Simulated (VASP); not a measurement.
Here is a VASP 6.6.1 calculation.

Contents of INCAR:

```
SYSTEM = Hf
PREC     = Accurate       ! precision mode
ENCUT    = 520            ! plane-wave cutoff, eV
EDIFF    = 1E-6           ! SCF threshold, eV
ISMEAR   = -5             ! smearing method
SIGMA    = 0.1            ! smearing width, eV
LREAL    = .False.        ! projectors in reciprocal space
LASPH    = .True.         ! aspherical terms in the spheres
NELM     = 80             ! most SCF steps
ALGO     = Normal         ! electronic algorithm
ISIF     = 2              ! what is computed and relaxed
LWAVE    = .False.        ! write WAVECAR
LCHARG   = .False.        ! write CHGCAR
GGA      = PE             ! functional
NBANDS   = 11             ! bands
```

Contents of KPOINTS:

```
regular mesh
0
Gamma
  13 13 13
  0 0 0
```

File POSCAR:

```
Hf
1.0
    0.0000000000      2.2424017020      2.2424017020
    2.2424017020      0.0000000000      2.2424017020
    2.2424017020      2.2424017020      0.0000000000
Hf
1
Direct
    0.0000000000      0.0000000000      0.0000000000
```

Potentials or basis: VASP PAW PBE potentials, release 64 (Hf_pv).

The run is started by

```sh
$ cat potpaw_PBE.64/Hf_pv/POTCAR > POTCAR
$ mpirun -np 1 vasp_std > vasp.out
```

(1) Predict the band gap on the k mesh.

(2) Estimate the pressure.

Answers

(1) zero (band 5 reaches 6.08 eV, above the bottom of band 6 at 4.14 eV).

(2) -0.3 GPa.

Caveat: spin-orbit coupling is left out, which moves the levels of the heavy elements; tetrahedron occupations give inexact forces and stress in metals.

Run time: the PBE single point behind this needed 10 s of wall time on one MPI rank of AMD EPYC 9R45 (Zen 5). The host was shared with other jobs.
